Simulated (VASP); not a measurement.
# Er (Im-3m) in VASP: a series of runs

Runs on Er. Level: PBEsol. Tasks: single point.

All numbers are computed with VASP 6.6.1; they aren't measurements. Logs are shortened: lines on timing, memory, paths and dates and some standing lists are left out, and cuts for length are marked.

## (1) The cell of the first run

It takes space group Im-3m (No. 229, cubic). The conventional cell has a = 3.444 Å, b = 3.444 Å, c = 3.444 Å, α = 90.00°, β = 90.00°, γ = 90.00°. Er (site symmetry m-3m) has 14 Er at 2.98 to 3.44 Å within 3.9 Å.

This isn't the form of Er at room conditions, which is hcp.

## (2) Single point, PBEsol (20.43 Å³/atom)

INCAR

```
SYSTEM = Er
ALGO     = Normal         ! electronic algorithm
EDIFF    = 1E-6           ! SCF threshold, eV
ENCUT    = 600            ! plane-wave cutoff, eV
GGA      = PS             ! functional
GGA_COMPAT= .False.      
ISIF     = 2              ! what is computed and relaxed
ISMEAR   = -1             ! smearing method
LASPH    = .True.         ! aspherical terms in the spheres
LCHARG   = .False.        ! write CHGCAR
LMAXMIX  = 6              ! l up to which the mixer works
LREAL    = .False.        ! projectors in reciprocal space
LWAVE    = .False.        ! write WAVECAR
NBANDS   = 17             ! bands
NELM     = 200            ! most SCF steps
PREC     = Accurate       ! precision mode
SIGMA    = 0.05           ! smearing width, eV
```

KPOINTS

```
k-points
0
Gamma
  12 12 12
  0 0 0
```

POSCAR

```
Er
1.0
   -1.7221094628      1.7221094628      1.7221094628
    1.7221094628     -1.7221094628      1.7221094628
    1.7221094628      1.7221094628     -1.7221094628
Er
1
Direct
    0.0000000000      0.0000000000      0.0000000000
```

Potentials or basis: VASP PAW PBE potentials, release 64 (Er).

Started as:

```console
> cat potpaw_PBE.64/Er/POTCAR > POTCAR
> mpirun -np 1 vasp_std > vasp.out
```

OUTCAR:

```text
SYSTEM = Er
   EDIFF = 1E-6
   ENCUT = 600
   GGA = PS
   ISIF = 2
   ISMEAR = -1
   LASPH = .True.
   LREAL = .False.
   NELM = 200
   PREC = Accurate

 ion  position               nearest neighbor table
   1  0.000  0.000  0.000-

  LATTYP: Found a body centered cubic cell.
 ALAT       =     3.4442189256

  Lattice vectors:

 A1 = (  -1.7221094628,   1.7221094628,   1.7221094628)
 A2 = (   1.7221094628,  -1.7221094628,   1.7221094628)
 A3 = (   1.7221094628,   1.7221094628,  -1.7221094628)

Analysis of symmetry for initial positions (statically):
=====================================================================
 Subroutine PRICEL returns:
 Original cell was already a primitive cell.

 Routine SETGRP: Setting up the symmetry group for a
 body centered cubic supercell.

 Subroutine GETGRP returns: Found 48 space group operations
 (whereof 48 operations were pure point group operations)
 out of a pool of 48 trial point group operations.

The static configuration has the point symmetry O_h .

Analysis of symmetry for dynamics (positions and initial velocities):
=====================================================================
 Subroutine PRICEL returns:
 Original cell was already a primitive cell.

 Routine SETGRP: Setting up the symmetry group for a
 body centered cubic supercell.

 Subroutine GETGRP returns: Found 48 space group operations
 (whereof 48 operations were pure point group operations)
 out of a pool of 48 trial point group operations.

The dynamic configuration has the point symmetry O_h .

 Subroutine INISYM returns: Found 48 space group operations
 (whereof 48 operations are pure point group operations),
 and found     1 'primitive' translations

----------------------------------------------------------------------------------------

                                     Primitive cell

  volume of cell :      20.4288

  direct lattice vectors                    reciprocal lattice vectors
    -1.722109463  1.722109463  1.722109463     0.000000000  0.290341590  0.290341590
     1.722109463 -1.722109463  1.722109463     0.290341590  0.000000000  0.290341590
     1.722109463  1.722109463 -1.722109463     0.290341590  0.290341590  0.000000000

  length of vectors
[... 72 lines left out ...]
   ISTART =      0    job   : 0-new  1-cont  2-samecut
   ICHARG =      2    charge: 1-file 2-atom 10-const
   ISPIN  =      1    spin polarized calculation?
   LNONCOLLINEAR =      F non collinear calculations
   LSORBIT =      F    spin-orbit coupling
   LASPH  =      T    aspherical Exc in radial PAW
   ENCUT  =  600.0 eV  44.10 Ry    6.64 a.u.   5.96  5.96  5.96*2*pi/ulx,y,z
   NELM   =    200;   NELMIN=  2; NELMDL= -5     # of ELM steps
   EDIFF  = 0.1E-05   stopping-criterion for ELM
   LREAL  =      F    real-space projection
   EDIFFG = 0.1E-04   stopping-criterion for IOM
   NSW    =      0    number of steps for IOM
   IBRION =     -1    ionic relax: 0-MD 1-quasi-New 2-CG
   NFREE  =      0    steps in history (QN), initial steepest desc. (CG)
   ISIF   =      2    stress and relaxation
   ISYM   =      2    0-nonsym 1-usesym 2-fastsym
   POTIM  = 0.5000    time-step for ionic-motion
   TEBEG  =    0.0;   TEEND  =   0.0 temperature during run
   PSTRESS=    0.0 pullay stress
   NELECT =      22.0000    total number of electrons
   NUPDOWN=      -1.0000    fix difference up-down
   EMIN   =  10.00;   EMAX   =-10.00  energy-range for DOS
   EFERMI =   0.00;   METHOD = LEGACY
   ISMEAR =    -1;   SIGMA  =   0.05  broadening in eV -4-tet -1-fermi 0-gaus
   EFERMI_NEDOS =   21; number of points for ismear=-14 and -15
   IALGO  =     38    algorithm
   IMIX   =      4    mixing-type and parameters
     AMIX     =   0.40;   BMIX     =  1.00
     AMIX_MAG =   1.60;   BMIX_MAG =  1.00
  volume/ion in A,a.u.               =      20.43       137.86
  Fermi-wavevector in a.u.,A,eV,Ry     =   1.678037  3.171031 38.311415  2.815810
  Thomas-Fermi vector in A             =   2.762197
   LORBIT       =      0    0 simple, 1 ext, 2 COOP (PROOUT), +10 PAW based schemes
   GGA     = PS    functional components
   LHFCALC =     F    Hartree Fock is set to
   AEXX    =    0.0000 exact exchange contribution
   IVDW    =     0    specifies the selected vdW correction
   LEPSILON=     F    determine dielectric tensor
   LRPA    =     F    only Hartree local field effects (RPA)
 non-spin polarized calculation
  energy-cutoff  :      600.00
  volume of cell :       20.43
 maximum number of plane-waves:       703
   NGX = 11   NGY = 11   NGZ = 11

 number of electron      21.9999991 magnetization

 Free energy of the ion-electron system (eV)
  ---------------------------------------------------
  ext. energy  EPLUGINS =         0.00000000
  ---------------------------------------------------
  free energy    TOTEN  =        -3.96295240 eV

  energy without entropy =       -3.81222613  energy(sigma->0) =       -3.88758927

 E-fermi :   3.8549     XC(G=0): -12.4399

 val. band max:        3.8534553534   @ k =   0.1667   0.0833   0.0833
 cond. band min:       3.8558804125   @ k =  -0.4167   0.5000   0.3333
 fundamental gap:      0.0024250590
 Fermi energy:         3.8549394863

 k-point     1 :       0.0000    0.0000    0.0000
  band No.  band energies     occupation
      1     -44.1619      2.00000
      2     -17.3900      2.00000
      3     -17.3900      2.00000
      4     -17.3900      2.00000
      5      -1.4581      2.00000
      6       3.3721      1.99987
[... 457 lines left out ...]
      4     -17.5901      2.00000
      5       2.1713      2.00000
      6       3.4103      1.99973
[... 9 lines left out ...]
     16      12.1973      0.00000
     17      16.6004      0.00000

 [... further k-points ...]

------------------------ aborting loop because EDIFF is reached ----------------------------------------

  FORCE on cell =-STRESS in cart. coord.  units (eV):
  Direction    XX          YY          ZZ          XY          YZ          ZX
  --------------------------------------------------------------------------------------
  -------------------------------------------------------------------------------------
  Total        2.1983832      2.1983832      2.1983832     -0.0000000      0.0000000     -0.0000000
  in kB      172.4136808    172.4136808    172.4136808     -0.0000000      0.0000000     -0.0000000
  external PRESSURE =     172.4136808 kB  Pullay stress =       0.0000000 kB

 VOLUME and BASIS-vectors are now :
 -----------------------------------------------------------------------------
  energy-cutoff  :      600.00
  volume of cell :       20.43
      direct lattice vectors                 reciprocal lattice vectors
    -1.722109463  1.722109463  1.722109463     0.000000000  0.290341590  0.290341590
     1.722109463 -1.722109463  1.722109463     0.290341590  0.000000000  0.290341590
     1.722109463  1.722109463 -1.722109463     0.290341590  0.290341590  0.000000000

 POSITION                                       TOTAL-FORCE (eV/Angst)
 -----------------------------------------------------------------------------------
      0.00000      0.00000      0.00000         0.000000     -0.000000      0.000000
 -----------------------------------------------------------------------------------
    total drift:                                0.000000      0.000000      0.000000

  FREE ENERGIE OF THE ION-ELECTRON SYSTEM (eV)
  ---------------------------------------------------
  free  energy   TOTEN  =        -3.9629524019 eV

  energy  without entropy=       -3.8122261345  energy(sigma->0) =       -3.88758927
```

OSZICAR:

```text
N       E                     dE             d eps       ncg     rms          rms(c)
DAV:   1     0.114859654970E+03    0.11486E+03   -0.91026E+03  3520   0.932E+03
DAV:   2     0.144630215357E+02   -0.10040E+03   -0.94736E+02  3429   0.525E+02
DAV:   3    -0.174376148041E+01   -0.16207E+02   -0.15479E+02  3575   0.149E+02
DAV:   4    -0.418441922282E+01   -0.24407E+01   -0.23677E+01  4373   0.474E+01
[... 22 lines left out ...]
DAV:  27    -0.396320438018E+01    0.22405E-03   -0.89797E-05  3456   0.329E-01    0.139E+00
DAV:  28    -0.396301767425E+01    0.18671E-03   -0.15954E-04  3157   0.432E-01    0.646E-01
DAV:  29    -0.396297060532E+01    0.47069E-04   -0.53434E-05  4650   0.216E-01    0.346E-01
DAV:  30    -0.396295331649E+01    0.17289E-04   -0.25355E-05  3869   0.171E-01    0.126E-01
DAV:  31    -0.396295240189E+01    0.91460E-06   -0.64484E-06  3284   0.619E-02
   1 F= -.39629524E+01 E0= -.38875893E+01  d E =-.150726E+00
```

stdout:

```text
POSCAR found type information on POSCAR Er
 POSCAR found :  1 types and       1 ions
 scaLAPACK will be used
 -----------------------------------------------------------------------------
|                                                                             |
|                                                                             |
|     You enforced a specific xc type in the INCAR file but a different       |
|     I HOPE YOU KNOW WHAT YOU ARE DOING!                                     |
|                                                                             |
 -----------------------------------------------------------------------------

 LDA part: xc-table for (Slater+PW92), standard interpolation
 POSCAR, INCAR and KPOINTS ok, starting setup
 FFT: planning ... GRIDC
 FFT: planning ... GRID_SOFT
 FFT: planning ... GRID
 WAVECAR not read
 entering main loop
```

It took 91 s on 1 thread of Intel Xeon 8481C, shared host; peak memory 0.17 GiB.

What came out:

```yaml
Free_energy: -3.9630 eV
Pressure: 17.2 GPa
Band_gap_on_the_k_mesh: zero (bands 11 and 12 overlap by 0.12 eV)
```

Levels at points of the mesh, in eV from the Fermi level:
```csv
k point,band 8,band 9,band 10,band 11,band 12,band 13,band 14,band 15
"(0.00, 0.00, 0.00)",-0.48,-0.03,-0.03,-0.03,0.12,3.46,3.46,3.46
"(0.50, 0.00, 0.00)",-0.27,-0.11,-0.06,-0.05,0.03,0.69,4.27,6.97
"(0.50, 0.50, 0.50)",-0.27,-0.27,-0.27,0.02,0.02,0.02,10.68,10.74
```

Caveat: the cell stands under pressure; the PAW data sets were made with another functional, which shifts forces and pressure a little; spin-orbit coupling is left out, which moves the levels of the heavy elements; semilocal functionals describe open f shells poorly, which spoils levels, moments and volumes.

## (3) Single point, PBEsol, collinear spin, ferromagnetic start (20.43 Å³/atom)

INCAR

```
SYSTEM = Er
PREC = Accurate
ENCUT = 600
EDIFF = 1E-6
ISMEAR = -1
SIGMA = 0.05
LREAL = .FALSE.
LASPH = .TRUE.
NELM = 200
ALGO = Normal
ISIF = 2
LWAVE = .FALSE.
LCHARG = .FALSE.
ISPIN = 2
MAGMOM = 3
LORBIT = 11
LMAXMIX = 6
GGA = PS
NBANDS = 21
GGA_COMPAT = .FALSE.
```

KPOINTS

```
regular mesh
0
G
  12 12 12
  0 0 0
```

POSCAR is that of step 2.

Potentials or basis: VASP PAW PBE potentials, release 64 (Er).

Started as:

```console
> cat potpaw_PBE.64/Er/POTCAR > POTCAR
> mpirun -np 1 vasp_std > vasp.out
```

Wall time 2.8 min (1 thread of Intel Xeon (Emerald Rapids), shared host); peak memory 0.21 GiB.

The run converged. Its results:

```
Free energy                                           : -4.6972 eV
Pressure                                              : 21.2 GPa
Net moment                                            : 2.26 μB per cell
Site moments                                          : Er +2.30 μB
Valence electrons inside the program's atomic spheres : Er 19.92
```

Levels at points of the mesh, in eV from the Fermi level:
Spin up:
```csv
k point,band 10,band 11,band 12,band 13,band 14,band 15
"(0.00, 0.00, 0.00)",-1.95,-1.95,-1.91,2.94,2.94,2.94
"(0.50, 0.00, 0.00)",-1.79,-1.70,-1.68,0.24,3.76,6.40
"(0.50, 0.50, 0.50)",-2.14,-1.59,-1.59,-1.59,10.03,10.03
```
Spin down:
| k point | band 6 | band 7 | band 8 | band 9 | band 10 | band 11 | band 12 | band 13 | band 14 | band 15 |
| --- | --- | --- | --- | --- | --- | --- | --- | --- | --- | --- |
| (0.00, 0.00, 0.00) | -0.62 | -0.62 | -0.62 | 0.14 | 0.14 | 0.14 | 0.40 | 3.09 | 3.09 | 3.09 |
| (0.50, 0.00, 0.00) | -0.53 | -0.33 | -0.22 | -0.06 | -0.05 | 0.05 | 0.25 | 0.31 | 3.95 | 6.63 |
| (0.50, 0.50, 0.50) | -2.61 | -0.16 | -0.11 | -0.11 | -0.11 | -0.10 | -0.10 | -0.10 | 10.33 | 10.33 |

Caveat: the magnetic or orbital state may not be the lowest; the cell stands under pressure; the PAW data sets were made with another functional, which shifts forces and pressure a little; spin-orbit coupling is left out, which moves the levels of the heavy elements; semilocal functionals describe open f shells poorly, which spoils levels, moments and volumes.

(Continued in part 2 of 2.)
